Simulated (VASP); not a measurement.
# MnO (Fm-3m) in VASP: a series of runs

MnO is run at these levels: PBE; tasks: single point.

All numbers are computed with VASP 6.6.1; they aren't measurements. Logs are shortened: lines on timing, memory, paths and dates and some standing lists are left out, and cuts for length are marked.

**1. The cell of the first run**

The structure is cubic, space group Fm-3m (No. 225). The conventional cell has a = 4.444 Å, b = 4.444 Å, c = 4.444 Å, α = 90.00°, β = 90.00°, γ = 90.00°. Within 2.9 Å of Mn (site symmetry m-3m) lie 6 O at 2.22 Å. Within 2.9 Å of O (site symmetry m-3m) lie 6 Mn at 2.22 Å.

**2. Single point, PBE, collinear spin, ferromagnetic start**

Input file INCAR:

```
ALGO     = Normal         # electronic algorithm
EDIFF    = 1E-6           # SCF threshold, eV
ENCUT    = 600            # plane-wave cutoff, eV
GGA      = PE             # functional
GGA_COMPAT= F            
ISIF     = 2              # what is computed and relaxed
ISMEAR   = 0              # smearing method
ISPIN    = 2              # spin polarisation
LASPH    = T              # aspherical terms in the spheres
LCHARG   = F              # write CHGCAR
LMAXMIX  = 4              # l up to which the mixer works
LORBIT   = 11             # projections on sites
LREAL    = F              # projectors in reciprocal space
LWAVE    = F              # write WAVECAR
MAGMOM   = 5 0            # initial moments
NBANDS   = 20             # bands
NELM     = 200            # most SCF steps
NUPDOWN  = 5.0            # fixed moment
PREC     = Accurate       # precision mode
SIGMA    = 0.05           # smearing width, eV
```

Input file KPOINTS:

```
k-points
0
Gamma
  7 7 7
```

Input file POSCAR:

```
MnO
1.0
    0.0000000000      2.2220003300      2.2220003300
    2.2220003300      0.0000000000      2.2220003300
    2.2220003300      2.2220003300      0.0000000000
Mn O
1 1
Direct
    0.0000000000      0.0000000000      0.0000000000
    0.5000000000      0.5000000000      0.5000000000
```

Potentials or basis: VASP PAW PBE potentials, release 64 (Mn_pv, O).

Launch:

```
cat potpaw_PBE.64/Mn_pv/POTCAR potpaw_PBE.64/O/POTCAR > POTCAR
mpirun -np 1 vasp_std > vasp.out
```

OUTCAR:

```text
EDIFF = 1E-6
   ENCUT = 600
   GGA = PE
   ISIF = 2
   ISMEAR = 0
   ISPIN = 2
   LASPH = T
   LORBIT = 11
   LREAL = F
   NELM = 200
   NUPDOWN = 5.0
   PREC = Accurate

 ion  position               nearest neighbor table
   1  0.000  0.000  0.000-   2 2.22   2 2.22   2 2.22   2 2.22   2 2.22   2 2.22
   2  0.500  0.500  0.500-   1 2.22   1 2.22   1 2.22   1 2.22   1 2.22   1 2.22

  LATTYP: Found a face centered cubic cell.
 ALAT       =     4.4440006600

  Lattice vectors:

 A1 = (   0.0000000000,   2.2220003300,   2.2220003300)
 A2 = (   2.2220003300,   0.0000000000,   2.2220003300)
 A3 = (   2.2220003300,   2.2220003300,   0.0000000000)

Analysis of symmetry for initial positions (statically):
=====================================================================
 Subroutine PRICEL returns:
 Original cell was already a primitive cell.

 Routine SETGRP: Setting up the symmetry group for a
 face centered cubic supercell.

 Subroutine GETGRP returns: Found 48 space group operations
 (whereof 48 operations were pure point group operations)
 out of a pool of 48 trial point group operations.

The static configuration has the point symmetry O_h .

Analysis of symmetry for dynamics (positions and initial velocities):
=====================================================================
 Subroutine PRICEL returns:
 Original cell was already a primitive cell.

 Routine SETGRP: Setting up the symmetry group for a
 face centered cubic supercell.

 Subroutine GETGRP returns: Found 48 space group operations
 (whereof 48 operations were pure point group operations)
 out of a pool of 48 trial point group operations.

The dynamic configuration has the point symmetry O_h .

Analysis of structural, dynamic, and magnetic symmetry:
=====================================================================
 Subroutine PRICEL returns:
 Original cell was already a primitive cell.

 Routine SETGRP: Setting up the symmetry group for a
 face centered cubic supercell.

 Subroutine GETGRP returns: Found 48 space group operations
 (whereof 48 operations were pure point group operations)
 out of a pool of 48 trial point group operations.

The overall configuration has the point symmetry O_h .

 Subroutine INISYM returns: Found 48 space group operations
 (whereof 48 operations are pure point group operations),
 and found     1 'primitive' translations
[... 108 lines left out ...]
   IMIX   =      4    mixing-type and parameters
     AMIX     =   0.40;   BMIX     =  1.00
     AMIX_MAG =   1.60;   BMIX_MAG =  1.00
  volume/ion in A,a.u.               =      10.97        74.03
  Fermi-wavevector in a.u.,A,eV,Ry     =   1.560409  2.948746 33.128523  2.434878
  Thomas-Fermi vector in A             =   2.663626
   LORBIT       =     11    0 simple, 1 ext, 2 COOP (PROOUT), +10 PAW based schemes
   GGA     = PE    functional components
   LHFCALC =     F    Hartree Fock is set to
   AEXX    =    0.0000 exact exchange contribution
   IVDW    =     0    specifies the selected vdW correction
   LEPSILON=     F    determine dielectric tensor
   LRPA    =     F    only Hartree local field effects (RPA)
 spin polarized calculation
 Gauss-broadening in eV      SIGMA  =   0.05
  energy-cutoff  :      600.00
  volume of cell :       21.94
 maximum number of plane-waves:       748
 NGX is ok and might be reduce to    28

 number of electron      18.9999998 magnetization       5.0000000

 Free energy of the ion-electron system (eV)
  ---------------------------------------------------
  ext. energy  EPLUGINS =         0.00000000
  ---------------------------------------------------
  free energy    TOTEN  =       -16.36465552 eV

  energy without entropy =      -16.36442941  energy(sigma->0) =      -16.36454247

 E-fermi :   4.7238     XC(G=0): -11.8407

 val. band max:        7.6921631762   @ k =   0.4286   0.0000   0.0000
 cond. band min:       6.9165062808   @ k =   0.4286   0.4286   0.0000
 fundamental gap:     -0.7756568955
 Fermi energy:         7.7494526953

 spin component 1

 k-point     1 :       0.0000    0.0000    0.0000
  band No.  band energies     occupation
      1     -42.8213      1.00000
      2     -42.8213      1.00000
      3     -42.8213      1.00000
      4     -12.6616      1.00000
      5       3.8783      1.00000
      6       3.8783      1.00000
[... 436 lines left out ...]
      6       1.0367      1.00000
[... 12 lines left out ...]
     19      33.5874      0.00000
     20      34.1015      0.00000
 Fermi energy:         4.7238119365

 spin component 2

 k-point     1 :       0.0000    0.0000    0.0000
  band No.  band energies     occupation
      1     -37.9926      1.00000
      2     -37.9926      1.00000
      3     -37.9926      1.00000
      4     -12.1402      1.00000
      5       4.3400      1.00000
      6       4.3400      1.00000
[... 449 lines left out ...]
     19      34.8526      0.00000
     20      34.8671      0.00000

------------------------ aborting loop because EDIFF is reached ----------------------------------------

  FORCE on cell =-STRESS in cart. coord.  units (eV):
  Direction    XX          YY          ZZ          XY          YZ          ZX
  --------------------------------------------------------------------------------------
  -------------------------------------------------------------------------------------
  Total        0.7043805      0.7043805      0.7043805      0.0000000      0.0000000     -0.0000000
  in kB       51.4346234     51.4346234     51.4346234      0.0000000      0.0000000     -0.0000000
  external PRESSURE =      51.4346234 kB  Pullay stress =       0.0000000 kB

 VOLUME and BASIS-vectors are now :
 -----------------------------------------------------------------------------
  energy-cutoff  :      600.00
  volume of cell :       21.94
      direct lattice vectors                 reciprocal lattice vectors
     0.000000000  2.222000330  2.222000330    -0.225022469  0.225022469  0.225022469
     2.222000330  0.000000000  2.222000330     0.225022469 -0.225022469  0.225022469
     2.222000330  2.222000330  0.000000000     0.225022469  0.225022469 -0.225022469

 POSITION                                       TOTAL-FORCE (eV/Angst)
 -----------------------------------------------------------------------------------
      0.00000      0.00000      0.00000         0.000000     -0.000000     -0.000000
      2.22200      2.22200      2.22200        -0.000000      0.000000      0.000000
 -----------------------------------------------------------------------------------
    total drift:                                0.000000      0.000000      0.000000

  FREE ENERGIE OF THE ION-ELECTRON SYSTEM (eV)
  ---------------------------------------------------
  free  energy   TOTEN  =       -16.3646555181 eV

  energy  without entropy=      -16.3644294133  energy(sigma->0) =      -16.36454247

 total charge

# of ion       s       p       d       tot
------------------------------------------
    1        0.205   6.179   4.967  11.352
    2        1.556   3.432   0.000   4.988
--------------------------------------------------
tot          1.761   9.611   4.967  16.340

 magnetization (x)

# of ion       s       p       d       tot
------------------------------------------
    1        0.035   0.027   4.423   4.485
    2        0.031   0.213   0.000   0.244
--------------------------------------------------
tot          0.066   0.240   4.423   4.729
```

OSZICAR:

```text
N       E                     dE             d eps       ncg     rms          rms(c)
DAV:   1     0.186086181458E+03    0.18609E+03   -0.11548E+04  1600   0.127E+03
DAV:   2    -0.935078974884E+01   -0.19544E+03   -0.18459E+03  1632   0.353E+02
DAV:   3    -0.186728119791E+02   -0.93220E+01   -0.92615E+01  1820   0.822E+01
DAV:   4    -0.187442097436E+02   -0.71398E-01   -0.71377E-01  1844   0.732E+00
DAV:   5    -0.187448051379E+02   -0.59539E-03   -0.59539E-03  1784   0.678E-01    0.142E+01
DAV:   6    -0.164504675809E+02    0.22943E+01   -0.86064E+00  2176   0.308E+01    0.126E+01
DAV:   7    -0.163792188128E+02    0.71249E-01   -0.90087E-01  1832   0.118E+01    0.784E+00
DAV:   8    -0.163699536113E+02    0.92652E-02   -0.10488E-01  1748   0.260E+00    0.430E+00
DAV:   9    -0.163641033425E+02    0.58503E-02   -0.14845E-02  1728   0.146E+00    0.584E-01
DAV:  10    -0.163645698228E+02   -0.46648E-03   -0.21717E-03  1712   0.383E-01    0.961E-02
DAV:  11    -0.163646143164E+02   -0.44494E-04   -0.62148E-05  1812   0.744E-02    0.583E-02
DAV:  12    -0.163646505716E+02   -0.36255E-04   -0.16558E-05  1768   0.356E-02    0.235E-02
DAV:  13    -0.163646558466E+02   -0.52750E-05   -0.49969E-06  1760   0.157E-02    0.402E-03
DAV:  14    -0.163646555181E+02    0.32854E-06   -0.71462E-07  1256   0.703E-03
   1 F= -.16364656E+02 E0= -.16364542E+02  d E =-.226105E-03  mag=     5.0000
```

Wall time 34 s (1 thread of Intel Xeon 8481C, shared host); peak memory 0.18 GiB.

Results:

```
Free energy                                           : -16.3647 eV
Pressure                                              : 5.1 GPa
Net moment                                            : 5.00 μB per cell
Site moments                                          : Mn +4.49; O +0.24 μB
Valence electrons inside the program's atomic spheres : Mn 11.35; O 4.99
```

Caveat: the cell stands under pressure; the total moment is fixed, so each spin has its own Fermi level and the state may be an excited one; a cell with one magnetic atom can't hold antiferromagnetic order, which such compounds often take.

**3. Single point, PBE**

Input file INCAR:

```
PREC = Accurate ; ENCUT = 600
EDIFF = 1E-6 ; ISMEAR = 0
SIGMA = 0.05 ; LREAL = False
LASPH = True ; NELM = 120
ALGO = Normal ; ISIF = 2
LWAVE = False ; LCHARG = True
GGA = PE ; LELF = True
LVHAR = True ; NBANDS = 16
GGA_COMPAT = False
```

Input file KPOINTS:

```
Automatic mesh
0
Gamma
  7 7 7
```

POSCAR is that of step 2.

Potentials or basis: VASP PAW PBE potentials, release 64 (Mn_pv, O).

Launch:

```
cat potpaw_PBE.64/Mn_pv/POTCAR potpaw_PBE.64/O/POTCAR > POTCAR
mpirun -np 1 vasp_std > vasp.out
```

It took 14 s on 1 thread of Intel Xeon 8481C, shared host; peak memory 0.16 GiB.

It converged, with:

```yaml
Free_energy: -14.2405 eV
Pressure: -33.8 GPa
Band_gap_on_the_k_mesh: zero (an odd number of electrons rules out a gap without spin polarisation)
```

Levels at points of the mesh, in eV from the Fermi level:
| k point | band 7 | band 8 | band 9 | band 10 | band 11 | band 12 | band 13 | band 14 |
| --- | --- | --- | --- | --- | --- | --- | --- | --- |
| (0.00, 0.00, 0.00) | -3.71 | -1.13 | -1.13 | -1.13 | -0.58 | -0.58 | 0.42 | 14.92 |

Caveat: the cell stands under tension; an odd number of electrons without spin polarisation forces a metal; a magnetic or distorted state may lie lower; the run has no spin polarisation; semilocal functionals often make such compounds metallic where correlation or magnetic order opens a gap, which also shifts bond lengths.

**4. Single point, PBE, collinear spin, ferromagnetic start**

Input file INCAR:

```
ALGO = Normal
EDIFF = 1E-6
ENCUT = 600
GGA = PE
GGA_COMPAT = F
ISIF = 2
ISMEAR = 0
ISPIN = 2
LASPH = T
LCHARG = F
LMAXMIX = 4
LORBIT = 11
LREAL = F
LWAVE = F
MAGMOM = 5 0
NBANDS = 20
NELM = 200
PREC = Accurate
SIGMA = 0.05
```

Input file KPOINTS:

```
k-points
0
Gamma
  7 7 7
```

POSCAR is that of step 3.

Potentials or basis: VASP PAW PBE potentials, release 64 (Mn_pv, O).

Launch:

```
cat potpaw_PBE.64/Mn_pv/POTCAR potpaw_PBE.64/O/POTCAR > POTCAR
mpirun -np 1 vasp_std > vasp.out
```

OUTCAR:

```text
EDIFF = 1E-6
   ENCUT = 600
   GGA = PE
   ISIF = 2
   ISMEAR = 0
   ISPIN = 2
   LASPH = T
   LORBIT = 11
   LREAL = F
   NELM = 200
   PREC = Accurate

 ion  position               nearest neighbor table
   1  0.000  0.000  0.000-   2 2.22   2 2.22   2 2.22   2 2.22   2 2.22   2 2.22
   2  0.500  0.500  0.500-   1 2.22   1 2.22   1 2.22   1 2.22   1 2.22   1 2.22

  LATTYP: Found a face centered cubic cell.
 ALAT       =     4.4440006600
[... 1130 lines left out ...]
  in kB       -9.8190902     -9.8190902     -9.8190902     -0.0000000      0.0000000     -0.0000000
  external PRESSURE =      -9.8190902 kB  Pullay stress =       0.0000000 kB

 VOLUME and BASIS-vectors are now :
 -----------------------------------------------------------------------------
  energy-cutoff  :      600.00
  volume of cell :       21.94
      direct lattice vectors                 reciprocal lattice vectors
     0.000000000  2.222000330  2.222000330    -0.225022469  0.225022469  0.225022469
     2.222000330  0.000000000  2.222000330     0.225022469 -0.225022469  0.225022469
     2.222000330  2.222000330  0.000000000     0.225022469  0.225022469 -0.225022469

 POSITION                                       TOTAL-FORCE (eV/Angst)
 -----------------------------------------------------------------------------------
      0.00000      0.00000      0.00000         0.000000      0.000000      0.000000
      2.22200      2.22200      2.22200        -0.000000     -0.000000     -0.000000
 -----------------------------------------------------------------------------------
    total drift:                                0.000000      0.000000      0.000000

  FREE ENERGIE OF THE ION-ELECTRON SYSTEM (eV)
  ---------------------------------------------------
  free  energy   TOTEN  =       -16.4073700159 eV

  energy  without entropy=      -16.4049885445  energy(sigma->0) =      -16.40617928

 total charge

# of ion       s       p       d       tot
------------------------------------------
    1        0.203   6.176   4.978  11.357
    2        1.558   3.413   0.000   4.971
--------------------------------------------------
tot          1.761   9.589   4.978  16.328

 magnetization (x)

# of ion       s       p       d       tot
------------------------------------------
    1        0.034   0.026   4.238   4.298
    2        0.030   0.162   0.000   0.192
--------------------------------------------------
tot          0.064   0.187   4.238   4.489
```

It took 33 s on 1 thread of Intel Xeon 8481C, shared host; peak memory 0.18 GiB.

Results:

| Property | Result |
| --- | --- |
| Free energy | -16.4074 eV |
| Pressure | -1.0 GPa |
| Net moment | 4.72 μB per cell |
| Site moments | Mn +4.30; O +0.19 μB |
| Valence electrons inside the program's atomic spheres | Mn 11.36; O 4.97 |

Caveat: a cell with one magnetic atom can't hold antiferromagnetic order, which such compounds often take; semilocal functionals often make such compounds metallic where correlation or magnetic order opens a gap, which also shifts bond lengths. With open d or f shells a metallic result of PBE can be an artefact of self-interaction; +U or a hybrid may open a gap.

**5. Overview**

| spin | fixed moment (μB) | gap on the mesh (eV) | pressure (GPa) | moment (μB) |
| --- | --- | --- | --- | --- |
| collinear, ferromagnetic start | 5.0 | - | 5.1 | 5.00 |
| off | - | none | -33.8 | - |
| collinear, ferromagnetic start | - | none | -1.0 | 4.72 |

Alike in all rows: task single point; level PBE; potentials or basis VASP PAW PBE potentials, release 64 (Mn_pv, O); cell as given; k mesh 7 × 7 × 7; cutoff (eV) 600; smearing gaussian 0.05 eV.

Caveats: a cell with one magnetic atom can't hold antiferromagnetic order, which such compounds often take (at least some runs); semilocal functionals often make such compounds metallic where correlation or magnetic order opens a gap, which also shifts bond lengths (at least some runs); the cell stands under pressure (at least some runs); the total moment is fixed, so each spin has its own Fermi level and the state may be an excited one (at least some runs); the cell stands under tension (at least some runs); an odd number of electrons without spin polarisation forces a metal (at least some runs); a magnetic or distorted state may lie lower (at least some runs).

Absolute energies hang on the potentials; compare differences alone.

The gap in the log of VASP goes by the Fermi energy; the results here count the filled bands.